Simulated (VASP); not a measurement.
# WS2 (P6_3/mmc) in VASP: notebook

Runs on WS2. Level: LDA. Tasks: single point, relaxation of cell and atoms.

All numbers are computed with VASP 6.6.1; they aren't measurements. Logs are shortened: lines on timing, memory, paths and dates and some standing lists are left out, and cuts for length are marked.

### Step 1. The cell of the first run

It takes space group P6_3/mmc (No. 194, hexagonal). The conventional cell has a = 3.127 Å, b = 3.127 Å, c = 12.163 Å, α = 90.00°, β = 90.00°, γ = 120.00°. Within 3.2 Å of W (site symmetry -6m2) lie 6 S at 2.39 Å and 6 W at 3.13 Å. Within 3.2 Å of S (site symmetry 3m) lie 3 W at 2.39 Å and 7 S at 3.12 to 3.13 Å.

### Step 2. Single point, LDA

INCAR

```
SYSTEM = WS2
ALGO = Normal
EDIFF = 1E-6
ENCUT = 500
GGA_COMPAT = .False.
ISIF = 2
ISMEAR = 0
LASPH = .True.
LCHARG = .False.
LREAL = .False.
LWAVE = .False.
NBANDS = 35
NELM = 120
PREC = Accurate
SIGMA = 0.02
```

KPOINTS

```
k-points
0
Gamma
  12 12 4
  0 0 0
```

POSCAR

```
WS2
1.0
    3.1267849885      0.0000000028      0.0000000000
   -1.5633924967      2.7078752308      0.0000000000
    0.0000000000      0.0000000000     12.1627005541
W S
2 4
Direct
    0.3333333333      0.6666666667      0.2500000000
    0.6666666667      0.3333333333      0.7500000000
    0.3333333333      0.6666666667      0.6215753880
    0.6666666667      0.3333333333      0.1215753880
    0.3333333333      0.6666666667      0.8784246120
    0.6666666667      0.3333333333      0.3784246120
```

Potentials or basis: VASP PAW LDA potentials, release 64 (W_sv, S).

Started as:

```sh
$ cat potpaw_LDA.64/W_sv/POTCAR potpaw_LDA.64/S/POTCAR > POTCAR
$ mpirun -np 1 vasp_std > vasp.out
```

OUTCAR:

```text
SYSTEM = WS2
   EDIFF = 1E-6
   ENCUT = 500
   ISIF = 2
   ISMEAR = 0
   LASPH = .True.
   LREAL = .False.
   NELM = 120
   PREC = Accurate

 ion  position               nearest neighbor table
   1  0.333  0.667  0.250-   4 2.39   6 2.39   4 2.39   6 2.39   4 2.39   6 2.39
   2  0.667  0.333  0.750-   3 2.39   5 2.39   3 2.39   5 2.39   3 2.39   5 2.39
   3  0.333  0.667  0.622-   2 2.39   2 2.39   2 2.39
   4  0.667  0.333  0.122-   1 2.39   1 2.39   1 2.39
   5  0.333  0.667  0.878-   2 2.39   2 2.39   2 2.39
   6  0.667  0.333  0.378-   1 2.39   1 2.39   1 2.39

  LATTYP: Found a hexagonal cell.
 ALAT       =     3.1267849885
 C/A-ratio  =     3.8898423137

  Lattice vectors:

 A1 = (   3.1267849885,   0.0000000028,   0.0000000000)
 A2 = (  -1.5633924967,   2.7078752308,   0.0000000000)
 A3 = (   0.0000000000,   0.0000000000,  12.1627005541)

Analysis of symmetry for initial positions (statically):
=====================================================================
 Subroutine PRICEL returns:
 Original cell was already a primitive cell.

 Routine SETGRP: Setting up the symmetry group for a
 hexagonal supercell.

 Subroutine GETGRP returns: Found 24 space group operations
 (whereof 12 operations were pure point group operations)
 out of a pool of 24 trial point group operations.

The static configuration has the point symmetry D_3d.
 The point group associated with its full space group is D_6h.

Analysis of symmetry for dynamics (positions and initial velocities):
=====================================================================
 Subroutine PRICEL returns:
 Original cell was already a primitive cell.

 Routine SETGRP: Setting up the symmetry group for a
 hexagonal supercell.

 Subroutine GETGRP returns: Found 24 space group operations
 (whereof 12 operations were pure point group operations)
 out of a pool of 24 trial point group operations.

The dynamic configuration has the point symmetry D_3d.
 The point group associated with its full space group is D_6h.

 Subroutine INISYM returns: Found 24 space group operations
 (whereof 12 operations are pure point group operations),
 and found     1 'primitive' translations

----------------------------------------------------------------------------------------

                                     Primitive cell

  volume of cell :     102.9809

  direct lattice vectors                    reciprocal lattice vectors
     3.126784988  0.000000003  0.000000000     0.319817321  0.184646617  0.000000000
    -1.563392497  2.707875231  0.000000000    -0.000000000  0.369293233  0.000000000
     0.000000000  0.000000000 12.162700554     0.000000000  0.000000000  0.082218583

  length of vectors
     3.126784988  3.126784989 12.162700554     0.369293233  0.369293233  0.082218583

  position of ions in fractional coordinates (direct lattice)
     0.333333333  0.666666667  0.250000000
     0.666666667  0.333333333  0.750000000
     0.333333333  0.666666667  0.621575388
     0.666666667  0.333333333  0.121575388
     0.333333333  0.666666667  0.878424612
     0.666666667  0.333333333  0.378424612

  ion indices of the primitive-cell ions
   primitive index   ion index
                 1           1
                 2           2
                 3           3
                 4           4
                 5           5
                 6           6

----------------------------------------------------------------------------------------

 KPOINTS: k-points

Automatic generation of k-mesh.
 Grid dimensions read from file:
 generate k-points for:   12   12    4

 Generating k-lattice:

  Cartesian coordinates                     Fractional coordinates (reciprocal lattice)
     0.026651443  0.015387218  0.000000000     0.083333333  0.000000000  0.000000000
    -0.000000000  0.030774436  0.000000000     0.000000000  0.083333333  0.000000000
     0.000000000  0.000000000  0.020554646     0.000000000  0.000000000  0.250000000

  Length of vectors
     0.030774436  0.030774436  0.020554646

  Shift w.r.t. Gamma in fractional coordinates (k-lattice)
     0.000000000  0.000000000  0.000000000

 Subroutine IBZKPT returns following result:
 ===========================================

 Found     57 irreducible k-points:

 Following reciprocal coordinates:
            Coordinates               Weight
  0.000000  0.000000  0.000000      1.000000
  0.083333  0.000000  0.000000      6.000000
  0.166667  0.000000  0.000000      6.000000
  0.250000  0.000000  0.000000      6.000000
  0.333333  0.000000  0.000000      6.000000
  0.416667  0.000000  0.000000      6.000000
[... 16 lines left out ...]
  0.250000  0.000000  0.250000     12.000000
  0.333333  0.000000  0.250000     12.000000
 [... further k-points ...]
   k-points           NKPTS =     57   k-points in BZ     NKDIM =     57   number of bands    NBANDS=     35
   number of dos      NEDOS =    301   number of ions     NIONS =      6
   total plane-waves  NPLWV =  51840
   dimension x,y,z NGX =    24 NGY =   24 NGZ =   90
   dimension x,y,z NGXF=    48 NGYF=   48 NGZF=  180
   ions per type =               2   4
   NGX,Y,Z   is equivalent  to a cutoff of  12.76, 12.76, 12.30 a.u.
   NGXF,Y,Z  is equivalent  to a cutoff of  25.52, 25.52, 24.60 a.u.
 SYSTEM =  WS2
   PREC   = accura    normal or accurate (medium, high low for compatibility)
   ISTART =      0    job   : 0-new  1-cont  2-samecut
   ICHARG =      2    charge: 1-file 2-atom 10-const
   ISPIN  =      1    spin polarized calculation?
   LNONCOLLINEAR =      F non collinear calculations
   LSORBIT =      F    spin-orbit coupling
   LASPH  =      T    aspherical Exc in radial PAW
   ENCUT  =  500.0 eV  36.75 Ry    6.06 a.u.   5.70  5.70 22.18*2*pi/ulx,y,z
   NELM   =    120;   NELMIN=  2; NELMDL= -5     # of ELM steps
   EDIFF  = 0.1E-05   stopping-criterion for ELM
   LREAL  =      F    real-space projection
   EDIFFG = 0.1E-04   stopping-criterion for IOM
   NSW    =      0    number of steps for IOM
   IBRION =     -1    ionic relax: 0-MD 1-quasi-New 2-CG
   NFREE  =      0    steps in history (QN), initial steepest desc. (CG)
   ISIF   =      2    stress and relaxation
   ISYM   =      2    0-nonsym 1-usesym 2-fastsym
   POTIM  = 0.5000    time-step for ionic-motion
   TEBEG  =    0.0;   TEEND  =   0.0 temperature during run
   PSTRESS=    0.0 pullay stress
   NELECT =      52.0000    total number of electrons
   NUPDOWN=      -1.0000    fix difference up-down
   EMIN   =  10.00;   EMAX   =-10.00  energy-range for DOS
   EFERMI =   0.00;   METHOD = LEGACY
   ISMEAR =     0;   SIGMA  =   0.02  broadening in eV -4-tet -1-fermi 0-gaus
   EFERMI_NEDOS =   21; number of points for ismear=-14 and -15
   IALGO  =     38    algorithm
   IMIX   =      4    mixing-type and parameters
     AMIX     =   0.40;   BMIX     =  1.00
     AMIX_MAG =   1.60;   BMIX_MAG =  1.00
  volume/ion in A,a.u.               =      17.16       115.82
  Fermi-wavevector in a.u.,A,eV,Ry     =   1.303638  2.463519 23.122725  1.699472
  Thomas-Fermi vector in A             =   2.434627
   LORBIT       =      0    0 simple, 1 ext, 2 COOP (PROOUT), +10 PAW based schemes
   GGA     = CA    functional components
   LHFCALC =     F    Hartree Fock is set to
   AEXX    =    0.0000 exact exchange contribution
   IVDW    =     0    specifies the selected vdW correction
   LEPSILON=     F    determine dielectric tensor
   LRPA    =     F    only Hartree local field effects (RPA)
 non-spin polarized calculation
 Gauss-broadening in eV      SIGMA  =   0.02
  energy-cutoff  :      500.00
  volume of cell :      102.98
 maximum number of plane-waves:      2636
 NGX is ok and might be reduce to    24
   NGX = 11   NGY = 11   NGZ = 45

 number of electron      51.9999994 magnetization

 Free energy of the ion-electron system (eV)
  ---------------------------------------------------
  ext. energy  EPLUGINS =         0.00000000
  ---------------------------------------------------
  free energy    TOTEN  =       -52.52546730 eV

  energy without entropy =      -52.52546730  energy(sigma->0) =      -52.52546730

 E-fermi :   8.0968     XC(G=0): -11.4179

 val. band max:        7.7712184356   @ k =   0.0000   0.0000   0.0000
 cond. band min:       8.6255364060   @ k =   0.1667   0.1667   0.0000
 fundamental gap:      0.8543179704
 Fermi energy:         8.0967638005

 k-point     1 :       0.0000    0.0000    0.0000
  band No.  band energies     occupation
      1     -66.3782      2.00000
      2     -66.3782      2.00000
      3     -30.9407      2.00000
      4     -30.9406      2.00000
      5     -30.7201      2.00000
      6     -30.7201      2.00000
[... 27 lines left out ...]
     34      10.3894      0.00000
     35      12.6114      0.00000

 k-point     2 :       0.0833    0.0000    0.0000
  band No.  band energies     occupation
      1     -66.3767      2.00000
      2     -66.3767      2.00000
      3     -30.9355      2.00000
      4     -30.9354      2.00000
      5     -30.7486      2.00000
      6     -30.7486      2.00000
[... 27 lines left out ...]
     34      10.3533      0.00000
     35      13.1766      0.00000

 k-point     3 :       0.1667    0.0000    0.0000
  band No.  band energies     occupation
      1     -66.3726      2.00000
      2     -66.3726      2.00000
      3     -30.9213      2.00000
      4     -30.9213      2.00000
      5     -30.8258      2.00000
      6     -30.8258      2.00000
[... 27 lines left out ...]
     34      10.9171      0.00000
     35      14.2858      0.00000
[... 723 lines left out ...]
 k-point    23 :       0.2500    0.0000    0.2500
  band No.  band energies     occupation
      1     -66.3670      2.00000
      2     -66.3669      2.00000
      3     -30.9296      2.00000
      4     -30.9295      2.00000
      5     -30.9019      2.00000
      6     -30.9019      2.00000
[... 27 lines left out ...]
     34      11.4710      0.00000
     35      14.5518      0.00000

 k-point    24 :       0.3333    0.0000    0.2500
  band No.  band energies     occupation
      1     -66.3613      2.00000
      2     -66.3613      2.00000
      3     -31.0316      2.00000
      4     -31.0316      2.00000
      5     -30.8824      2.00000
      6     -30.8824      2.00000
[... 27 lines left out ...]
     34      11.8854      0.00000
     35      13.5350      0.00000

 [... further k-points ...]
[... 5 lines left out ...]
  --------------------------------------------------------------------------------------
  -------------------------------------------------------------------------------------
  Total        0.2614075      0.2614075      0.2606483     -0.0000000      0.0000000      0.0000000
  in kB        4.0669788      4.0669788      4.0551679     -0.0000000      0.0000000      0.0000000
  external PRESSURE =       4.0630419 kB  Pullay stress =       0.0000000 kB

 VOLUME and BASIS-vectors are now :
 -----------------------------------------------------------------------------
  energy-cutoff  :      500.00
  volume of cell :      102.98
      direct lattice vectors                 reciprocal lattice vectors
     3.126784988  0.000000003  0.000000000     0.319817321  0.184646617  0.000000000
    -1.563392497  2.707875231  0.000000000    -0.000000000  0.369293233  0.000000000
     0.000000000  0.000000000 12.162700554     0.000000000  0.000000000  0.082218583

 POSITION                                       TOTAL-FORCE (eV/Angst)
 -----------------------------------------------------------------------------------
     -0.00000      1.80525      3.04068         0.000000      0.000000      0.000000
      1.56339      0.90263      9.12203        -0.000000     -0.000000      0.000000
     -0.00000      1.80525      7.56004        -0.000000     -0.000000     -0.049532
      1.56339      0.90263      1.47869         0.000000      0.000000     -0.049532
     -0.00000      1.80525     10.68402         0.000000      0.000000      0.049532
      1.56339      0.90263      4.60267         0.000000     -0.000000      0.049532
 -----------------------------------------------------------------------------------
    total drift:                                0.000000     -0.000000      0.000000

  FREE ENERGIE OF THE ION-ELECTRON SYSTEM (eV)
  ---------------------------------------------------
  free  energy   TOTEN  =       -52.5254672990 eV

  energy  without entropy=      -52.5254672990  energy(sigma->0) =      -52.52546730
```

Run time: 65 s. Hardware: 1 thread of Intel Xeon 6975P-C (Granite Rapids), shared host; peak memory 0.28 GiB.

What came out:

- Free energy: -52.5255 eV
- Pressure: 0.4 GPa
- Largest force: 0.050 eV/Å
- Band gap on the k mesh: 0.85 eV, indirect (least direct gap 1.89 eV)

Forces on the atoms (eV/Å):
```
W    0.000  0.000  0.000
W    0.000  0.000  0.000
S    0.000  0.000 -0.050
S    0.000  0.000 -0.050
S    0.000  0.000  0.050
S    0.000  0.000  0.050
```

Caveat: spin-orbit coupling is left out, which moves the levels of the heavy elements. A k mesh can miss the band edges.

### Step 3. Relaxation of cell and atoms, LDA

INCAR

```
PREC     = Accurate       # precision mode
ENCUT    = 500            # plane-wave cutoff, eV
EDIFF    = 1E-7           # SCF threshold, eV
ISMEAR   = 0              # smearing method
SIGMA    = 0.02           # smearing width, eV
LREAL    = False          # projectors in reciprocal space
LASPH    = True           # aspherical terms in the spheres
NELM     = 120            # most SCF steps
ALGO     = Normal         # electronic algorithm
ISIF     = 3              # what is computed and relaxed
LWAVE    = False          # write WAVECAR
LCHARG   = False          # write CHGCAR
IBRION   = 2              # ionic algorithm
NSW      = 100            # ionic steps
EDIFFG   = -0.005         # ionic threshold
GGA_COMPAT= False        
NELMIN   = 4
```

KPOINTS

```
regular mesh
0
Gamma
  12 12 4
```

POSCAR is that of step 2.

Potentials or basis: VASP PAW LDA potentials, release 64 (W_sv, S).

Started as:

```sh
$ cat potpaw_LDA.64/W_sv/POTCAR potpaw_LDA.64/S/POTCAR > POTCAR
$ mpirun -np 1 vasp_std > vasp.out
```

Wall time 6.1 min (1 thread of Intel Xeon 6975P-C (Granite Rapids), shared host); peak memory 0.28 GiB.

The run converged. Its results:

```yaml
Free_energy: -52.5258 eV
Relaxed_volume: 17.17 Å³/atom
Relaxed_cell: a = 3.129 Å, b = 3.129 Å, c = 12.145 Å, α = 90.00°, β = 90.00°, γ = 120.00°
Space_group_after_relaxing_to_0.05_Å: P6_3/mmc (No. 194)
Energy_gained_by_relaxing: 0.1 meV/atom
Ionic_steps: 13
Pressure_after_relaxing: 0.0 GPa
Largest_force_after_relaxing: 0.004 eV/Å
Band_gap_on_the_k_mesh: 0.84 eV, indirect (least direct gap 1.88 eV)
```

Forces on the atoms (eV/Å):
```
W    0.000  0.000  0.000
W    0.000  0.000  0.000
S    0.000  0.000  0.004
S    0.000  0.000  0.004
S    0.000  0.000 -0.004
S    0.000  0.000 -0.004
```

The path:
| step | energy change (eV) | largest force (eV/Å) | pressure (GPa) | volume (Å³) |
| --- | --- | --- | --- | --- |
| 1 | 0.0000 | 0.0498 | 0.40 | 102.98 |
| 2 | 0.0015 | 0.1133 | -0.99 | 103.63 |
| 3 | -0.0003 | 0.0013 | 0.00 | 103.17 |
| 4 | -0.0003 | 0.0056 | -0.02 | 103.17 |
| 5 | -0.0003 | 0.0071 | -0.02 | 103.18 |
| 6 | -0.0003 | 0.0101 | -0.03 | 103.18 |
| 7 | -0.0003 | 0.0079 | -0.02 | 103.18 |
| 8 | -0.0003 | 0.0074 | -0.02 | 103.18 |
| 9 | -0.0003 | 0.0074 | -0.02 | 103.15 |
| 10 | -0.0004 | 0.0074 | 0.01 | 103.06 |
| 11 | -0.0004 | 0.0074 | 0.06 | 102.90 |
| 12 | -0.0004 | 0.0074 | 0.03 | 103.00 |
| 13 | -0.0004 | 0.0038 | -0.04 | 103.00 |

Final structure:
```
W S
1.0
     3.12940    0.00000    0.00000
    -1.56470    2.71014    0.00000
     0.00000    0.00000   12.14482
W S
2 4
Direct
  0.33333 0.66667 0.25000
  0.66667 0.33333 0.75000
  0.33333 0.66667 0.62127
  0.66667 0.33333 0.12127
  0.33333 0.66667 0.87873
  0.66667 0.33333 0.37873
```

Levels at points of the mesh, in eV from the valence-band top:
| k point | band 22 | band 23 | band 24 | band 25 | band 26 | band 27 | band 28 | band 29 | band 30 | band 31 |
| --- | --- | --- | --- | --- | --- | --- | --- | --- | --- | --- |
| (0.00, 0.00, 0.00) | -2.24 | -2.24 | -1.43 | -1.40 | 0.00 | 2.31 | 2.31 | 2.32 | 2.32 | 2.38 |
| (0.50, 0.00, 0.00) | -2.81 | -1.98 | -1.79 | -1.74 | -1.59 | 2.32 | 2.37 | 2.54 | 2.93 | 3.05 |
| (0.00, 0.00, 0.50) | -2.27 | -2.27 | -2.27 | -0.33 | -0.33 | 2.30 | 2.30 | 2.30 | 2.30 | 2.50 |
| (0.50, 0.00, 0.50) | -2.97 | -1.86 | -1.86 | -1.67 | -1.67 | 2.34 | 2.34 | 2.77 | 2.77 | 3.37 |

Caveat: spin-orbit coupling is left out, which moves the levels of the heavy elements. LDA gaps usually lie below the measured ones, often by a third to a half.
